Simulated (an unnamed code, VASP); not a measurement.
## HfC5 in VASP and in the unnamed code

```
CELL_PARAMETERS angstrom
4.98418 0.00000 0.00000
-2.49209 4.31643 0.00000
0.00000 0.00000 4.14935
ATOMIC_POSITIONS crystal
Hf 0.00000 0.00000 0.00000
C 0.00000 0.50000 0.50000
C 0.33333 0.66667 0.00000
C 0.66667 0.33333 0.00000
C 0.50000 0.00000 0.50000
C 0.50000 0.50000 0.50000
```

Change from the starting cell: species swapped into the DyRh5 type (P6/mmm, No. 191).

Alike in both runs: task relaxation of cell and atoms; functional PBE; k mesh 6 × 6 × 4; occupations gaussian, width 0.1 eV; no spin polarisation.

```csv
,VASP,unnamed code
version,VASP 6.6.1,unnamed code
potentials or method,"VASP PAW PBE potentials, release 64 (Hf_pv, C), cutoff 600 eV","scalar-relativistic, plane waves, PAW"
valence electrons in the cell,30,46
```

```csv
,VASP,unnamed code,unnamed code less VASP
"gap on the k mesh at the Fermi level, each at its own relaxed structure (eV)",none,none,-
relaxed volume (Å³/atom),7.82,7.89,+0.062
relaxed length of the cell vector where the two differ most in proportion (Å),4.593,4.606,+0.0125
```

A gap of «none» marks a metal or a gap that the smearing closes. VASP's potentials hold 30 valence electrons a cell and the unnamed code's 46, so a difference there can come from the potentials and not from the codes.

The k mesh is coarse, so the values compare programs but aren't converged. Spin-orbit coupling is off throughout. Noted on VASP's run: the volume moved by over 15 %.

Cost of the runs:

- unnamed code: 27 s of wall time on 1 thread of an AMD EPYC 9R14 (Zen 4), started by `dft run input.yaml --threads 1 --pin off --max-ram 2560MiB --backend cpu --events-out ev --progress --plain --runs-dir out`.

Each run was timed once on a shared host, so it is rough. The unnamed code's time covers its whole relaxation, of 16 steps. The unnamed code was a development build. These times show the scale of the cost.
